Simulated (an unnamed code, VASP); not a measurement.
Rb in VASP and in the unnamed code

Contents of INCAR:

```
  ALGO = Normal
  DIPOL = 0.5 0.5 0.500
  EDIFF = 1E-7
  ENCUT = 520
  GGA = PE
  IDIPOL = 3
  ISIF = 2
  ISMEAR = 0
  LASPH = True
  LCHARG = True
  LDIPOL = True
  LELF = True
  LREAL = False
  LVACPOTAV = True
  LVHAR = True
  LWAVE = False
  NBANDS = 16
  NELM = 60
  PREC = Accurate
  SIGMA = 0.1
```

File KPOINTS:

```
k-points
0
Gamma
  4 4 1
```

POSCAR

```
Rb
1.0
    5.9090240000      0.0000000000      0.0000000000
    0.0000000000      5.9090240000      0.0000000000
    0.0000000000      0.0000000000     17.0000000000
Rb
2
Direct
    0.0000000000      0.5000000000      0.4196810200
    0.5000000000      0.0000000000      0.5803189800
```

Input for the unnamed code:

```yaml
crystal:
  lattice:
    - [5.909024, 0.0, 0.0]
    - [0.0, 5.909024, 0.0]
    - [0.0, 0.0, 17.0]
  atoms:
    - { symbol: Rb, position: [0.0, 0.5, 0.41968102] }
    - { symbol: Rb, position: [0.5, 0.0, 0.58031898] }
  periodic: [true, true, false]
basis:
  ecutwfc: 420
kpoints:
  mp_grid: { grid: [4, 4, 1] }
hamiltonian:
  xc: pbe
scf:
  occupations: { method: gaussian, width: 0.1 }
  lower_state_search: "off"
output:
  forces: true
  stress: true
  eigenvalues: true
```

Alike in both runs: task single point; functional PBE; k mesh 4 × 4 × 1; occupations gaussian, width 0.1 eV; no spin polarisation.

```csv
,VASP,unnamed code
version,VASP 6.6.1,unnamed code
potentials or method,"VASP PAW PBE potentials, release 64 (Rb_sv)","scalar-relativistic, plane waves, PAW"
plane-wave cutoff (eV),520,420
valence electrons in the cell,18,18
```

```tsv
	VASP	unnamed code	unnamed code less VASP
gap on the k mesh at the Fermi level (eV)	none	none	-
rms of the force components (eV/Å)	0.021	0.021	-0.0002
```

Atom by atom the forces differ by 0.000 eV/Å (rms over components). A gap of «none» marks a metal or a gap that the smearing closes. The unnamed code's warnings: slab cell height set.

Cost of the runs:

- unnamed code: 5.7 s of wall time on 1 thread of an Arm Neoverse V2, started by `dft run input.yaml --threads 1 --pin off --max-ram 2560MiB --backend cpu --events-out ev --progress --plain --runs-dir out`.

Each run was timed once on a host shared with other jobs, which can slow it. A time includes anything else that the run computed. The unnamed code was a development build. These times show the scale of the cost.
